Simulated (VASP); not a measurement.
Wanted: the native input for a VASP 6.6.1 run.

```
Task                   : single point
Functional             : PBE
Potentials or basis    : VASP PAW PBE potentials, release 64 (Zn, Cd, Te)
Cutoff                 : 500 eV
k mesh                 : 4 × 4 × 2
Occupations            : gaussian, width 0.1 eV
Spin                   : no spin polarisation
Dipole correction      : no
Further INCAR settings : ALGO = Normal; EDIFF = 1e-06; NBANDS = 46
```

The structure of ZnCd3Te4 lies in POSCAR:

```
ZnCd3Te4
1.0
    4.3002804000      0.0000000000      0.0000000000
    0.0000000000      4.3002804000      0.0000000000
    0.0000000000      0.0000000000     12.1630297300
Zn Cd Te
1 3 4
Direct
    0.5000000000      0.5000000000      0.5000000000
    0.0000000000      0.0000000000      0.7500000000
    0.0000000000      0.0000000000      0.2500000000
    0.5000000000      0.5000000000      0.0000000000
    0.0000000000      0.0000000000      0.5000000000
    0.5000000000      0.5000000000      0.2500000000
    0.0000000000      0.0000000000      0.0000000000
    0.5000000000      0.5000000000      0.7500000000
```

One way to write it, as run:

INCAR

```
SYSTEM = ZnCd3Te4
PREC = Accurate ; ENCUT = 500
EDIFF = 1E-6 ; ISMEAR = 0
SIGMA = 0.1 ; LREAL = .FALSE.
LASPH = .TRUE. ; NELM = 120
ALGO = Normal ; ISIF = 2
LWAVE = .FALSE. ; LCHARG = .FALSE.
GGA = PE ; NBANDS = 46
GGA_COMPAT = .FALSE.
```

KPOINTS

```
regular mesh
0
G
  4 4 2
  0 0 0
```

Potentials or basis: VASP PAW PBE potentials, release 64 (Zn, Cd, Te).

Command:

```sh
$ cat potpaw_PBE.64/Zn/POTCAR potpaw_PBE.64/Cd/POTCAR potpaw_PBE.64/Te/POTCAR > POTCAR
$ mpirun -np 1 vasp_std > vasp.out
```

Results of the run:

The pressure is -0.3 GPa, the largest force is 0.307 eV/Å and the band gap on the k mesh is zero (band 36 reaches 3.90 eV, above the bottom of band 37 at 2.32 eV).

Caveat: the k points lie up to 0.37 Å⁻¹ apart; spin-orbit coupling is left out, which moves the levels of the heavy elements.

Wall time 2.7 min on 1 thread of AMD EPYC 7R13, with other jobs on the host, peak memory 0.32 GiB.
